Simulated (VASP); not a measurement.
Here is a VASP 6.6.1 calculation.

File POSCAR:

```
Fe2Si
1.0
   -1.3474840000      1.3474840000      4.4525680000
    1.3474840000     -1.3474840000      4.4525680000
    1.3474840000      1.3474840000     -4.4525680000
Fe Si
2 1
Direct
    0.3396320000      0.3396320000      0.0000000000
    0.6603680000      0.6603680000      0.0000000000
    0.0000000000      0.0000000000      0.0000000000
```

Contents of INCAR.step1:

```
SYSTEM = Fe2Si
PREC     = Accurate       ! precision mode
ENCUT    = 520            ! plane-wave cutoff, eV
ISMEAR   = 0              ! smearing method
SIGMA    = 0.1            ! smearing width, eV
LREAL    = .FALSE.        ! projectors in reciprocal space
LASPH    = .TRUE.         ! aspherical terms in the spheres
NELM     = 100            ! most SCF steps
NBANDS   = 17             ! bands
GGA      = PE             ! functional
ALGO     = Normal         ! electronic algorithm
EDIFF    = 1E-4           ! SCF threshold, eV
LWAVE    = .TRUE.         ! write WAVECAR
LCHARG   = .FALSE.        ! write CHGCAR
```

File INCAR.step2:

```
SYSTEM = Fe2Si
PREC     = Accurate       ! precision mode
ENCUT    = 520            ! plane-wave cutoff, eV
EDIFF    = 1E-7           ! SCF threshold, eV
ISMEAR   = 0              ! smearing method
SIGMA    = 0.1            ! smearing width, eV
LREAL    = .FALSE.        ! projectors in reciprocal space
LASPH    = .TRUE.         ! aspherical terms in the spheres
NELM     = 100            ! most SCF steps
ALGO     = Normal         ! electronic algorithm
ISIF     = 2              ! what is computed and relaxed
LWAVE    = .FALSE.        ! write WAVECAR
LCHARG   = .TRUE.         ! write CHGCAR
METAGGA  = R2SCAN         ! meta-GGA
LMIXTAU  = .TRUE.       
LELF     = .TRUE.         ! ELF
LVHAR    = .TRUE.       
NBANDS   = 17             ! bands
ISTART   = 1
```

The input KPOINTS:

```
regular mesh
0
G
  22 22 22
  0 0 0
```

Potentials or basis: VASP PAW PBE potentials, release 64 (Fe, Si).

Command:

```bash
$ cat potpaw_PBE.64/Fe/POTCAR potpaw_PBE.64/Si/POTCAR > POTCAR
$ cp INCAR.step1 INCAR
$ mpirun -np 1 vasp_std > vasp.out
$ cp INCAR.step2 INCAR
$ mpirun -np 1 vasp_std > vasp.out
```

Task: Predict the band gap on the k mesh.

Result: Zero (bands 10 and 11 overlap by 1.09 eV).

Task: Estimate the pressure.

Result: -12.6 GPa.

Task: Predict the largest force.

Result: 0.742 eV/Å.

Forces in eV/Å, atoms in the order of the input:
```
Fe   0.000  0.000  0.742
Fe   0.000  0.000 -0.742
Si   0.000  0.000  0.000
```

Caveat: the stress differs along the axes, from -18 to -10 GPa; the PAW data sets were made with another functional, which shifts forces and pressure a little; the run has no spin polarisation. Spin polarisation is off, so any magnetic state and its effect on volume and gap are missing.

Time and hardware: the r2SCAN single point behind this (3 atoms in its input) took 24 min on one MPI rank of Intel Xeon 6975P-C (Granite Rapids). The host was shared, so the time is rough.
